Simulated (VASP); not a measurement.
The system is BaS.

```
CELL_PARAMETERS angstrom
0.00000 3.21420 3.21420
3.21420 0.00000 3.21420
3.21420 3.21420 0.00000
ATOMIC_POSITIONS crystal
Ba 0.50000 0.50000 0.50000
S 0.00000 0.00000 0.00000
```

Base run:

| Quantity | Value |
| --- | --- |
| Program | VASP 6.6.1 |
| Functional | PBEsol |
| Potentials or basis | VASP PAW PBE potentials, release 64 (Ba_sv, S) |
| Cutoff | 500 eV |
| k mesh | 10 × 10 × 10 |
| Occupations | gaussian, width 0.05 eV |
| Spin | no spin polarisation |

Its results: band gap on the k mesh 2.02 eV (least direct gap 2.17 eV); pressure -1.3 GPa.

The run is repeated on the same cell with these changes: functional from PBEsol to r2SCAN; cutoff from 500 eV to 550 eV. What comes out?

Band gap on the k mesh 2.49 eV (least direct gap 2.64 eV); pressure 0.5 GPa.

Caveats: the PAW data sets were made with another functional, which shifts forces and pressure a little; spin-orbit coupling is left out, which moves the levels of the heavy elements.

A k mesh can miss the band edges.

Wall-clock times with 2 atoms in the input: PBEsol single point, 56 s; r2SCAN single point, 4 min. They ran on one MPI rank of AMD EPYC 7R13 (Zen 3). Launch command: `mpirun -np 1 vasp_std > vasp.out`. The times give a sense of scale, and aren't a controlled comparison. The hosts were shared with other jobs.
